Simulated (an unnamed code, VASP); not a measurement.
One calculation of MgCd3O4, two programs

```
Mg Cd O
1.0
     4.68107    0.00000    0.00000
     0.00000    4.68107    0.00000
     0.00000    0.00000    4.68107
Mg Cd O
1 3 4
Direct
  0.50000 0.50000 0.50000
  0.50000 0.00000 0.00000
  0.00000 0.00000 0.50000
  0.00000 0.50000 0.00000
  0.00000 0.50000 0.50000
  0.50000 0.50000 0.00000
  0.00000 0.00000 0.00000
  0.50000 0.00000 0.50000
```

Alike in both runs: functional PBE; k mesh 4 × 4 × 4; occupations gaussian, width 0.1 eV; no spin polarisation.

The unnamed code relaxed the structure, and its values are those at the end. VASP's run is a single point on that final structure, the one shown.

```csv
,VASP,unnamed code
version,VASP 6.6.1,unnamed code
potentials or method,"VASP PAW PBE potentials, release 64 (Mg_sv, Cd_sv_GW, O)","scalar-relativistic, plane waves, PAW"
plane-wave cutoff (eV),840,420
valence electrons in the cell,94,94
```

The unnamed code gave:

| Item | Value |
| --- | --- |
| gap on the k mesh at the Fermi level (eV) | none |
| pressure (GPa) | 0.0 |

Q: What did VASP give for the same quantities?

A: gap on the k mesh at the Fermi level (eV): none; pressure (GPa): -0.2.

A gap of «none» marks a metal or a gap that the smearing closes. With one functional, cell and mesh, what is left measures potentials, basis and numerics.

Time and hardware:

- unnamed code: 20 s of wall time on 1 thread of an AMD EPYC 7R43 (Zen 3), started by `dft run input.yaml --threads 1 --pin off --max-ram 2560MiB --backend cpu --events-out ev --progress --plain --runs-dir out`.

Each run was timed once on a shared host, so it is rough. The unnamed code's time covers its whole relaxation, of 7 steps. The unnamed code was a development build. These times show the scale of the cost.
